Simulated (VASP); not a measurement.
# Si2W (I4/mmm) in VASP: a series of runs

The runs below take Si2W through single point, with PBE.

Everything below comes from runs of VASP 6.6.1. Logs are shortened: lines on timing, memory, paths and dates and some standing lists are left out, and cuts for length are marked.

### Step 1. The cell of the first run

It takes space group I4/mmm (No. 139, tetragonal). Conventional cell: a = 3.141 Å, b = 3.141 Å, c = 8.315 Å, α = 90.00°, β = 90.00°, γ = 90.00°. Within 3.3 Å of Si (site symmetry 4mm) lie 9 Si at 2.39 to 3.28 Å and 5 W at 2.52 to 2.76 Å. Within 3.3 Å of W (site symmetry 4/mmm) lie 10 Si at 2.52 to 2.76 Å and 4 W at 3.14 Å.

### Step 2. Single point, PBE

Contents of INCAR:

```
ALGO = Normal ; EDIFF = 1E-6
ENCUT = 520 ; GGA = PE
ISIF = 2 ; ISMEAR = 0
LASPH = T ; LCHARG = F
LREAL = F ; LWAVE = F
NBANDS = 18 ; NELM = 80
PREC = Accurate ; SIGMA = 0.15
```

Contents of KPOINTS:

```
k-points
0
Gamma
  18 18 18
```

Contents of POSCAR:

```
Si2W
1.0
   -1.5705355019      1.5705355019      4.1576786341
    1.5705355019     -1.5705355019      4.1576786341
    1.5705355019      1.5705355019     -4.1576786341
Si W
2 1
Direct
    0.3027953053      0.3027953053      0.0000000000
    0.6972046947      0.6972046947      0.0000000000
    0.0000000000      0.0000000000      0.0000000000
```

Potentials or basis: VASP PAW PBE potentials, release 64 (Si, W_sv).

Command:

```sh
$ cat potpaw_PBE.64/Si/POTCAR potpaw_PBE.64/W_sv/POTCAR > POTCAR
$ mpirun -np 1 vasp_std > vasp.out
```

OUTCAR:

```text
EDIFF = 1E-6
   ENCUT = 520
   GGA = PE
   ISIF = 2
   ISMEAR = 0
   LASPH = T
   LREAL = F
   NELM = 80
   PREC = Accurate

 ion  position               nearest neighbor table
   1  0.303  0.303  0.000-   2 2.39   2 2.39   2 2.39   2 2.39   3 2.52   3 2.76   3 2.76   3 2.76
                             3 2.76
   2  0.697  0.697  0.000-   1 2.39   1 2.39   1 2.39   1 2.39   3 2.52   3 2.76   3 2.76   3 2.76
                             3 2.76
   3  0.000  0.000  0.000-   1 2.52   2 2.52   2 2.76   1 2.76   2 2.76   2 2.76   2 2.76   1 2.76
                             1 2.76   1 2.76

  LATTYP: Found a body centered tetragonal cell.
 ALAT       =     3.1410710038
 C/A-ratio  =     2.6472999999

  Lattice vectors:

 A1 = (  -1.5705355019,   1.5705355019,   4.1576786341)
 A2 = (   1.5705355019,  -1.5705355019,   4.1576786341)
 A3 = (   1.5705355019,   1.5705355019,  -4.1576786341)

Analysis of symmetry for initial positions (statically):
=====================================================================
 Subroutine PRICEL returns:
 Original cell was already a primitive cell.

 Routine SETGRP: Setting up the symmetry group for a
 body centered tetragonal supercell.

 Subroutine GETGRP returns: Found 16 space group operations
 (whereof 16 operations were pure point group operations)
 out of a pool of 16 trial point group operations.

The static configuration has the point symmetry D_4h.

Analysis of symmetry for dynamics (positions and initial velocities):
=====================================================================
 Subroutine PRICEL returns:
 Original cell was already a primitive cell.

 Routine SETGRP: Setting up the symmetry group for a
 body centered tetragonal supercell.

 Subroutine GETGRP returns: Found 16 space group operations
 (whereof 16 operations were pure point group operations)
 out of a pool of 16 trial point group operations.

The dynamic configuration has the point symmetry D_4h.

 Subroutine INISYM returns: Found 16 space group operations
 (whereof 16 operations are pure point group operations),
 and found     1 'primitive' translations

----------------------------------------------------------------------------------------

                                     Primitive cell

  volume of cell :      41.0210

  direct lattice vectors                    reciprocal lattice vectors
    -1.570535502  1.570535502  4.157678634     0.000000000  0.318362749  0.120259415
     1.570535502 -1.570535502  4.157678634     0.318362749  0.000000000  0.120259415
     1.570535502  1.570535502 -4.157678634     0.318362749  0.318362749  0.000000000

  length of vectors
     4.713751706  4.713751706  4.713751706     0.340319213  0.340319213  0.450232918

  position of ions in fractional coordinates (direct lattice)
     0.302795305  0.302795305  0.000000000
     0.697204695  0.697204695  0.000000000
     0.000000000  0.000000000  0.000000000

  ion indices of the primitive-cell ions
   primitive index   ion index
                 1           1
                 2           2
                 3           3

----------------------------------------------------------------------------------------

 KPOINTS: k-points

Automatic generation of k-mesh.
 Grid dimensions read from file:
 generate k-points for:   18   18   18

 Generating k-lattice:

  Cartesian coordinates                     Fractional coordinates (reciprocal lattice)
     0.000000000  0.017686819  0.006681079     0.055555556  0.000000000  0.000000000
     0.017686819  0.000000000  0.006681079     0.000000000  0.055555556  0.000000000
     0.017686819  0.017686819  0.000000000     0.000000000  0.000000000  0.055555556

  Length of vectors
     0.018906623  0.018906623  0.025012940

  Shift w.r.t. Gamma in fractional coordinates (k-lattice)
     0.000000000  0.000000000  0.000000000

 Subroutine IBZKPT returns following result:
 ===========================================

 Found    480 irreducible k-points:

 Following reciprocal coordinates:
            Coordinates               Weight
  0.000000  0.000000  0.000000      1.000000
  0.055556 -0.000000  0.000000      8.000000
  0.111111 -0.000000  0.000000      8.000000
  0.166667  0.000000  0.000000      8.000000
  0.222222  0.000000  0.000000      8.000000
  0.277778  0.000000 -0.000000      8.000000
[... 16 lines left out ...]
 -0.277778  0.055556  0.000000     16.000000
 -0.222222  0.055556  0.000000     16.000000
 [... further k-points ...]
   k-points           NKPTS =    480   k-points in BZ     NKDIM =    480   number of bands    NBANDS=     18
   number of dos      NEDOS =    301   number of ions     NIONS =      3
   total plane-waves  NPLWV =  46656
   dimension x,y,z NGX =    36 NGY =   36 NGZ =   36
   dimension x,y,z NGXF=    72 NGYF=   72 NGZF=   72
   ions per type =               2   1
   NGX,Y,Z   is equivalent  to a cutoff of  12.70, 12.70, 12.70 a.u.
   NGXF,Y,Z  is equivalent  to a cutoff of  25.39, 25.39, 25.39 a.u.
 SYSTEM =  unknown system
   PREC   = accura    normal or accurate (medium, high low for compatibility)
   ISTART =      0    job   : 0-new  1-cont  2-samecut
   ICHARG =      2    charge: 1-file 2-atom 10-const
   ISPIN  =      1    spin polarized calculation?
   LNONCOLLINEAR =      F non collinear calculations
   LSORBIT =      F    spin-orbit coupling
   LASPH  =      T    aspherical Exc in radial PAW
   ENCUT  =  520.0 eV  38.22 Ry    6.18 a.u.   8.76  8.76  8.76*2*pi/ulx,y,z
   NELM   =     80;   NELMIN=  2; NELMDL= -5     # of ELM steps
   EDIFF  = 0.1E-05   stopping-criterion for ELM
   LREAL  =      F    real-space projection
   EDIFFG = 0.1E-04   stopping-criterion for IOM
   NSW    =      0    number of steps for IOM
   IBRION =     -1    ionic relax: 0-MD 1-quasi-New 2-CG
   NFREE  =      0    steps in history (QN), initial steepest desc. (CG)
   ISIF   =      2    stress and relaxation
   ISYM   =      2    0-nonsym 1-usesym 2-fastsym
   POTIM  = 0.5000    time-step for ionic-motion
   TEBEG  =    0.0;   TEEND  =   0.0 temperature during run
   PSTRESS=    0.0 pullay stress
   NELECT =      22.0000    total number of electrons
   NUPDOWN=      -1.0000    fix difference up-down
   EMIN   =  10.00;   EMAX   =-10.00  energy-range for DOS
   EFERMI =   0.00;   METHOD = LEGACY
   ISMEAR =     0;   SIGMA  =   0.15  broadening in eV -4-tet -1-fermi 0-gaus
   EFERMI_NEDOS =   21; number of points for ismear=-14 and -15
   IALGO  =     38    algorithm
   IMIX   =      4    mixing-type and parameters
     AMIX     =   0.40;   BMIX     =  1.00
     AMIX_MAG =   1.60;   BMIX_MAG =  1.00
  volume/ion in A,a.u.               =      13.67        92.27
  Fermi-wavevector in a.u.,A,eV,Ry     =   1.330088  2.513501 24.070517  1.769133
  Thomas-Fermi vector in A             =   2.459201
   LORBIT       =      0    0 simple, 1 ext, 2 COOP (PROOUT), +10 PAW based schemes
   GGA     = PE    functional components
   LHFCALC =     F    Hartree Fock is set to
   AEXX    =    0.0000 exact exchange contribution
   IVDW    =     0    specifies the selected vdW correction
   LEPSILON=     F    determine dielectric tensor
   LRPA    =     F    only Hartree local field effects (RPA)
 non-spin polarized calculation
 Gauss-broadening in eV      SIGMA  =   0.15
  energy-cutoff  :      520.00
  volume of cell :       41.02
 maximum number of plane-waves:      1126
   NGX = 17   NGY = 17   NGZ = 17

 number of electron      22.0000000 magnetization

 Free energy of the ion-electron system (eV)
  ---------------------------------------------------
  ext. energy  EPLUGINS =         0.00000000
  ---------------------------------------------------
  free energy    TOTEN  =       -23.65003088 eV

  energy without entropy =      -23.63606628  energy(sigma->0) =      -23.64304858

 E-fermi :  11.7574     XC(G=0): -12.4560

 val. band max:       11.7564151170   @ k =  -0.1111  -0.2778   0.0556
 cond. band min:      11.7658095456   @ k =  -0.3889  -0.3889   0.2778
 fundamental gap:      0.0093944286
 Fermi energy:        11.7573557469

 k-point     1 :       0.0000    0.0000    0.0000
  band No.  band energies     occupation
      1     -62.3166      2.00000
      2     -26.6838      2.00000
      3     -26.3940      2.00000
      4     -26.3940      2.00000
      5      -2.8016      2.00000
      6       5.7649      2.00000
[... 10 lines left out ...]
     17      16.9238      0.00000
     18      16.9238      0.00000

 k-point     2 :       0.0556   -0.0000    0.0000
  band No.  band energies     occupation
      1     -62.3164      2.00000
      2     -26.6831      2.00000
      3     -26.4015      2.00000
      4     -26.3933      2.00000
      5      -2.7460      2.00000
      6       5.7506      2.00000
[... 10 lines left out ...]
     17      16.7941      0.00000
     18      17.2278      0.00000

 k-point     3 :       0.1111   -0.0000    0.0000
  band No.  band energies     occupation
      1     -62.3155      2.00000
      2     -26.6811      2.00000
      3     -26.4233      2.00000
      4     -26.3915      2.00000
      5      -2.5801      2.00000
      6       5.6943      2.00000
[... 10 lines left out ...]
     17      17.1147      0.00000
     18      17.8992      0.00000

 k-point     4 :       0.1667    0.0000    0.0000
  band No.  band energies     occupation
      1     -62.3142      2.00000
      2     -26.6781      2.00000
      3     -26.4564      2.00000
      4     -26.3886      2.00000
      5      -2.3074      2.00000
      6       5.5349      2.00000
[... 375 lines left out ...]
      4     -26.3852      2.00000
      5      -0.9222      2.00000
      6       3.7387      2.00000
[... 10 lines left out ...]
     17      17.8133      0.00000
     18      20.6018      0.00000

 k-point    23 :      -0.2778    0.0556    0.0000
  band No.  band energies     occupation
      1     -62.3107      2.00000
      2     -26.6692      2.00000
      3     -26.5386      2.00000
      4     -26.3887      2.00000
      5      -1.4696      2.00000
      6       4.5434      2.00000
[... 10 lines left out ...]
     17      18.2839      0.00000
     18      19.9166      0.00000

 k-point    24 :      -0.2222    0.0556    0.0000
  band No.  band energies     occupation
      1     -62.3124      2.00000
      2     -26.6732      2.00000
      3     -26.4960      2.00000
      4     -26.3925      2.00000
      5      -1.9292      2.00000
      6       5.2857      2.00000
[... 10 lines left out ...]
     17      18.8696      0.00000
     18      19.2084      0.00000

 [... further k-points ...]
[... 5 lines left out ...]
  --------------------------------------------------------------------------------------
  -------------------------------------------------------------------------------------
  Total        2.9781892      2.9781892     -3.1551844      0.0000000      0.0000000      0.0000000
  in kB      116.3205480    116.3205480   -123.2335337      0.0000000      0.0000000      0.0000000
  external PRESSURE =      36.4691874 kB  Pullay stress =       0.0000000 kB

 VOLUME and BASIS-vectors are now :
 -----------------------------------------------------------------------------
  energy-cutoff  :      520.00
  volume of cell :       41.02
      direct lattice vectors                 reciprocal lattice vectors
    -1.570535502  1.570535502  4.157678634     0.000000000  0.318362749  0.120259415
     1.570535502 -1.570535502  4.157678634     0.318362749  0.000000000  0.120259415
     1.570535502  1.570535502 -4.157678634     0.318362749  0.318362749  0.000000000

 POSITION                                       TOTAL-FORCE (eV/Angst)
 -----------------------------------------------------------------------------------
      0.00000      0.00000      2.51785         0.000000      0.000000      3.490358
      0.00000      0.00000      5.79751        -0.000000     -0.000000     -3.490358
      0.00000      0.00000      0.00000        -0.000000     -0.000000      0.000000
 -----------------------------------------------------------------------------------
    total drift:                               -0.000000      0.000000     -0.000000

  FREE ENERGIE OF THE ION-ELECTRON SYSTEM (eV)
  ---------------------------------------------------
  free  energy   TOTEN  =       -23.6500308757 eV

  energy  without entropy=      -23.6360662836  energy(sigma->0) =      -23.64304858
```

Wall time 6.7 min (1 thread of Intel Xeon Platinum 8259CL at 2.50GHz (Skylake/Cascade Lake), shared host); peak memory 0.47 GiB.

What came out:

* Free energy: -23.6500 eV
* Pressure: 3.6 GPa
* Largest force: 3.490 eV/Å
* Band gap on the k mesh: zero (bands 11 and 12 overlap by 2.57 eV)

Forces on the atoms (eV/Å):
```
Si   0.000  0.000  3.490
Si   0.000  0.000 -3.490
W    0.000  0.000  0.000
```

Caveat: the cell differs from its parent crystal (atoms shifted along a free coordinate, c/a of the conventional cell at fixed volume 2.6473); the stress differs along the axes, from -12 to 12 GPa; spin-orbit coupling is left out, which moves the levels of the heavy elements; forces of over 1 eV/Å act on the atoms, so gaps and moduli don't describe the material at rest.

### Step 3. Single point, PBE (13.67 Å³/atom, c/a of the conventional cell at fixed volume 2.3306)

Contents of INCAR:

```
ALGO = Normal
EDIFF = 1E-7
ENCUT = 520
GGA = PE
ISIF = 2
ISMEAR = 0
LASPH = True
LCHARG = False
LREAL = False
LWAVE = False
NBANDS = 18
NELM = 60
PREC = Accurate
SIGMA = 0.15
```

KPOINTS is that of step 2.

Contents of POSCAR:

```
Si2W
1.0
   -1.6386752609      1.6386752609      3.8190965631
    1.6386752609     -1.6386752609      3.8190965631
    1.6386752609      1.6386752609     -3.8190965631
Si W
2 1
Direct
    0.3345726944      0.3345726944      0.0000000000
    0.6654273056      0.6654273056      0.0000000000
    0.0000000000      0.0000000000      0.0000000000
```

Potentials or basis: VASP PAW PBE potentials, release 64 (Si, W_sv).

Command:

```sh
$ cat potpaw_PBE.64/Si/POTCAR potpaw_PBE.64/W_sv/POTCAR > POTCAR
$ mpirun -np 1 vasp_std > vasp.out
```

OUTCAR:

```text
EDIFF = 1E-7
   ENCUT = 520
   GGA = PE
   ISIF = 2
   ISMEAR = 0
   LASPH = True
   LREAL = False
   NELM = 60
   PREC = Accurate

 ion  position               nearest neighbor table
   1  0.335  0.335  0.000-   2 2.53   3 2.56   3 2.64   3 2.64   3 2.64   3 2.64   2 2.65   2 2.65
                             2 2.65   2 2.65
   2  0.665  0.665  0.000-   1 2.53   3 2.56   3 2.64   3 2.64   3 2.64   3 2.64   1 2.65   1 2.65
[... 705 lines left out ...]

  FORCE on cell =-STRESS in cart. coord.  units (eV):
  Direction    XX          YY          ZZ          XY          YZ          ZX
  --------------------------------------------------------------------------------------
  -------------------------------------------------------------------------------------
  Total       -1.2787883     -1.2787883      3.6784291      0.0000000      0.0000000     -0.0000000
  in kB      -49.9462425    -49.9462425    143.6701497      0.0000000      0.0000000     -0.0000000
  external PRESSURE =      14.5925549 kB  Pullay stress =       0.0000000 kB

 VOLUME and BASIS-vectors are now :
 -----------------------------------------------------------------------------
  energy-cutoff  :      520.00
  volume of cell :       41.02
      direct lattice vectors                 reciprocal lattice vectors
    -1.638675261  1.638675261  3.819096563     0.000000000  0.305124519  0.130921015
     1.638675261 -1.638675261  3.819096563     0.305124519  0.000000000  0.130921015
     1.638675261  1.638675261 -3.819096563     0.305124519  0.305124519  0.000000000

 POSITION                                       TOTAL-FORCE (eV/Angst)
 -----------------------------------------------------------------------------------
      0.00000      0.00000      2.55553         0.000000      0.000000      0.003564
      0.00000      0.00000      5.08266        -0.000000     -0.000000     -0.003564
      0.00000      0.00000      0.00000        -0.000000     -0.000000     -0.000000
 -----------------------------------------------------------------------------------
    total drift:                               -0.000000      0.000000      0.000000

  FREE ENERGIE OF THE ION-ELECTRON SYSTEM (eV)
  ---------------------------------------------------
  free  energy   TOTEN  =       -24.7449065082 eV

  energy  without entropy=      -24.7424246245  energy(sigma->0) =      -24.74366557
```

OSZICAR:

```text
N       E                     dE             d eps       ncg     rms          rms(c)
DAV:   1     0.131066504978E+03    0.13107E+03   -0.10813E+04 17280   0.123E+03
DAV:   2    -0.209992921092E+02   -0.15207E+03   -0.14844E+03 19654   0.322E+02
DAV:   3    -0.256003221831E+02   -0.46010E+01   -0.45448E+01 21662   0.500E+01
DAV:   4    -0.256417118660E+02   -0.41390E-01   -0.41315E-01 20532   0.496E+00
DAV:   5    -0.256421573383E+02   -0.44547E-03   -0.44544E-03 20832   0.552E-01    0.248E+01
DAV:   6    -0.248432943188E+02    0.79886E+00   -0.36348E+00 18628   0.135E+01    0.842E+00
DAV:   7    -0.247673913985E+02    0.75903E-01   -0.19920E-01 18400   0.265E+00    0.445E+00
DAV:   8    -0.247451885156E+02    0.22203E-01   -0.38339E-02 19542   0.155E+00    0.322E-01
DAV:   9    -0.247449733184E+02    0.21520E-03   -0.85301E-04 20534   0.242E-01    0.192E-01
DAV:  10    -0.247449154075E+02    0.57911E-04   -0.20228E-04 19884   0.132E-01    0.237E-02
DAV:  11    -0.247449074835E+02    0.79239E-05   -0.19679E-05 19792   0.378E-02    0.142E-02
DAV:  12    -0.247449069945E+02    0.48899E-06   -0.13204E-06 20210   0.720E-03    0.245E-03
DAV:  13    -0.247449065799E+02    0.41467E-06   -0.16010E-07 14168   0.317E-03    0.406E-04
DAV:  14    -0.247449065082E+02    0.71653E-07   -0.11369E-08  9582   0.947E-04
   1 F= -.24744907E+02 E0= -.24743666E+02  d E =-.248188E-02
```

Wall time 7.1 min (1 thread of Intel Xeon Platinum 8259CL at 2.50GHz (Skylake/Cascade Lake), shared host); peak memory 0.47 GiB.

Results:

* Free energy: -24.7449 eV
* Pressure: 1.5 GPa
* Largest force: 0.004 eV/Å
* Band gap on the k mesh: zero (bands 11 and 12 overlap by 0.98 eV)

Forces on the atoms (eV/Å):
```
Si   0.000  0.000  0.004
Si   0.000  0.000 -0.004
W    0.000  0.000  0.000
```

Stress tensor (GPa, compression positive):
```
-4.99  0.00  0.00
 0.00 -4.99  0.00
 0.00  0.00 14.37
```

Levels at points of the mesh, in eV from the Fermi level:
```
           k point  band 7  band 8  band 9  band 10  band 11  band 12  band 13  band 14  band 15  band 16
(0.00, 0.00, 0.00)   -3.08   -3.07   -2.91    -2.91     0.45     2.52     2.81     2.81     3.07     4.79
(0.50, 0.00, 0.00)   -5.42   -4.61   -2.88    -2.53    -0.45     2.49     2.61     4.38     4.68     4.93
(0.50, 0.50, 0.00)   -5.90   -5.40   -4.94    -2.79    -1.72     2.77     2.94     3.29     4.46     4.56
(0.50, 0.50, 0.50)   -3.67   -2.59   -1.04    -1.04    -0.34    -0.34     0.67     5.09     5.32     6.46
```

Caveat: the cell differs from its parent crystal (c/a of the conventional cell at fixed volume 2.3306); the stress differs along the axes, from -5 to 14 GPa; spin-orbit coupling is left out, which moves the levels of the heavy elements.

(Part 1 of 2 ends here.)

The gap in the log of VASP goes by the Fermi energy; the results here count the filled bands.